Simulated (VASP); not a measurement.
Write the native input for VASP 6.6.1 that does the following.

| Item | Value |
| --- | --- |
| Task | single point |
| Functional | r2SCAN |
| Potentials or basis | VASP PAW PBE potentials, release 64 (La, O) |
| Cutoff | 520 eV |
| k mesh | 6 × 6 × 4 |
| Occupations | gaussian, width 0.01 eV |
| Spin | no spin polarisation |
| Dipole correction | no |
| Further INCAR settings | ALGO = Normal; EDIFF = 1e-06; NBANDS = 28 |

La2O3:

```
CELL_PARAMETERS angstrom
4.01227 0.00000 0.00000
-2.00614 3.47473 0.00000
0.00000 0.00000 6.24638
ATOMIC_POSITIONS crystal
La 0.33333 0.66667 0.24616
La 0.66667 0.33333 0.75384
O 0.00000 0.00000 0.00000
O 0.33333 0.66667 0.64611
O 0.66667 0.33333 0.35389
```

These files were run (other wordings do the same):

POSCAR

```
La2O3
1.0
    4.0122713130      0.0000000000      0.0000000000
   -2.0061356565      3.4747288839      0.0000000000
    0.0000000000      0.0000000000      6.2463791941
La O
2 3
Direct
    0.3333333333      0.6666666667      0.2461581718
    0.6666666667      0.3333333333      0.7538418282
    0.0000000000      0.0000000000      0.0000000000
    0.3333333333      0.6666666667      0.6461107821
    0.6666666667      0.3333333333      0.3538892179
```

INCAR.step1

```
  PREC = Accurate
  ENCUT = 520
  ISMEAR = 0
  SIGMA = 0.01
  LREAL = False
  LASPH = True
  NELM = 60
  NBANDS = 28
  GGA = PE
  ALGO = Normal
  EDIFF = 1E-4
  LWAVE = True
  LCHARG = False
```

INCAR.step2

```
  PREC = Accurate
  ENCUT = 520
  EDIFF = 1E-6
  ISMEAR = 0
  SIGMA = 0.01
  LREAL = False
  LASPH = True
  NELM = 60
  ALGO = Normal
  ISIF = 2
  LWAVE = False
  LCHARG = True
  METAGGA = R2SCAN
  LMIXTAU = True
  LELF = True
  LVHAR = True
  NBANDS = 28
  ISTART = 1
```

KPOINTS

```
regular mesh
0
Gamma
  6 6 4
```

Potentials or basis: VASP PAW PBE potentials, release 64 (La, O).

Command:

```sh
$ cat potpaw_PBE.64/La/POTCAR potpaw_PBE.64/O/POTCAR > POTCAR
$ cp INCAR.step1 INCAR
$ mpirun -np 1 vasp_std > vasp.out
$ cp INCAR.step2 INCAR
$ mpirun -np 1 vasp_std > vasp.out
```

It gave:

```
Pressure               : -7.5 GPa
Largest force          : 0.435 eV/Å
Band gap on the k mesh : 4.20 eV (least direct gap 4.37 eV)
```

Caveat: the cell stands under tension; the PAW data sets were made with another functional, which shifts forces and pressure a little; spin-orbit coupling is left out, which moves the levels of the heavy elements.

It took 4.6 min on 1 thread of Intel(R) Xeon(R) Platinum 8488C (Sapphire Rapids), on a shared host, peak memory 0.23 GiB.
